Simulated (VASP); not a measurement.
Set up this calculation in VASP 6.6.1, as the native input.

```yaml
Task: single point
Functional: PBE
Potentials_or_basis: VASP PAW PBE potentials, release 64 (Ge_d, Bi_d)
Cutoff: 520 eV
k_mesh: 6 × 6 × 6
Occupations: gaussian, width 0.1 eV
Spin: no spin polarisation
Dipole_correction: no
Further_INCAR_settings: ALGO = Fast; EDIFF = 1e-06; NBANDS = 38
```

The structure of GeBi3 lies in POSCAR:

```
GeBi3
1.0
   -2.3502670725      2.3502670725      5.2499472268
    2.3502670725     -2.3502670725      5.2499472268
    2.3502670725      2.3502670725     -5.2499472268
Ge Bi
1 3
Direct
    0.0000000000      0.0000000000      0.0000000000
    0.5000000000      0.5000000000      0.0000000000
    0.2500000000      0.7500000000      0.5000000000
    0.7500000000      0.2500000000      0.5000000000
```

The input as run:

INCAR

```
SYSTEM = GeBi3
ALGO     = Fast           ! electronic algorithm
EDIFF    = 1E-6           ! SCF threshold, eV
ENCUT    = 520            ! plane-wave cutoff, eV
GGA      = PE             ! functional
ISIF     = 2              ! what is computed and relaxed
ISMEAR   = 0              ! smearing method
LASPH    = .TRUE.         ! aspherical terms in the spheres
LCHARG   = .FALSE.        ! write CHGCAR
LREAL    = .FALSE.        ! projectors in reciprocal space
LWAVE    = .FALSE.        ! write WAVECAR
NBANDS   = 38             ! bands
NELM     = 100            ! most SCF steps
PREC     = Accurate       ! precision mode
SIGMA    = 0.1            ! smearing width, eV
```

KPOINTS

```
k-points
0
G
  6 6 6
  0 0 0
```

Potentials or basis: VASP PAW PBE potentials, release 64 (Ge_d, Bi_d).

Launch:

```sh
$ cat potpaw_PBE.64/Ge_d/POTCAR potpaw_PBE.64/Bi_d/POTCAR > POTCAR
$ mpirun -np 1 vasp_std > vasp.out
```

It gave:

```
Pressure               : 0.3 GPa
Band gap on the k mesh : zero (an odd number of electrons rules out a gap without spin polarisation)
```

Caveat: spin-orbit coupling is left out, which moves the levels of the heavy elements.

It took 8.3 min on 1 thread of Intel(R) Xeon(R) Processor (Emerald Rapids), on a shared host, peak memory 0.37 GiB.
